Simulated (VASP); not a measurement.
Input of a VASP 6.6.1 run:

INCAR

```
SYSTEM = C
ALGO     = Normal         ! electronic algorithm
EDIFF    = 1E-6           ! SCF threshold, eV
ENCUT    = 520            ! plane-wave cutoff, eV
GGA      = PE             ! functional
GGA_COMPAT= .False.      
ISIF     = 2              ! what is computed and relaxed
ISMEAR   = 0              ! smearing method
LASPH    = .True.         ! aspherical terms in the spheres
LCHARG   = .True.         ! write CHGCAR
LELF     = .True.         ! ELF
LREAL    = .False.        ! projectors in reciprocal space
LVHAR    = .True.       
LWAVE    = .False.        ! write WAVECAR
NBANDS   = 46             ! bands
NELM     = 120            ! most SCF steps
PREC     = Accurate       ! precision mode
SIGMA    = 0.03           ! smearing width, eV
```

KPOINTS

```
k-points
0
Gamma
  12 12 2
  0 0 0
```

The input POSCAR:

```
C
1.0
    2.5255209687      0.0000000000      0.0000000000
   -1.2627605345      2.1871653814      0.0000000000
    0.0000000000      0.0000000000     16.4966324852
C
16
Direct
    0.0000000000      0.0000000000      0.0000000000
    0.0000000000      0.0000000000      0.0937499962
    0.3333330000      0.6666670000      0.1250000152
    0.3333330000      0.6666670000      0.2187500114
    0.6666670000      0.3333330000      0.2500000304
    0.6666670000      0.3333330000      0.3437500266
    0.0000000000      0.0000000000      0.3750000456
    0.0000000000      0.0000000000      0.4687500418
    0.3333330000      0.6666670000      0.5000000608
    0.3333330000      0.6666670000      0.5937500570
    0.6666670000      0.3333330000      0.6250000760
    0.6666670000      0.3333330000      0.7187500722
    0.0000000000      0.0000000000      0.7500000912
    0.0000000000      0.0000000000      0.8437500874
    0.3333330000      0.6666670000      0.8750001064
    0.3333330000      0.6666670000      0.9687501026
```

Potentials or basis: VASP PAW PBE potentials, release 64 (C).

Run with:

```bash
$ cat potpaw_PBE.64/C/POTCAR > POTCAR
$ mpirun -np 1 vasp_std > vasp.out
```

(1) Estimate the band gap on the k mesh.

(2) Estimate the pressure.

(3) Estimate the largest force.

Answers

(1) 4.24 eV (least direct gap 5.29 eV).

(2) 0.9 GPa.

(3) 0.326 eV/Å.

Run time: the PBE single point behind this (16 atoms in its input) took 2.7 min (wall time) on one MPI rank of Intel Xeon 8481C. The host was shared with other jobs.
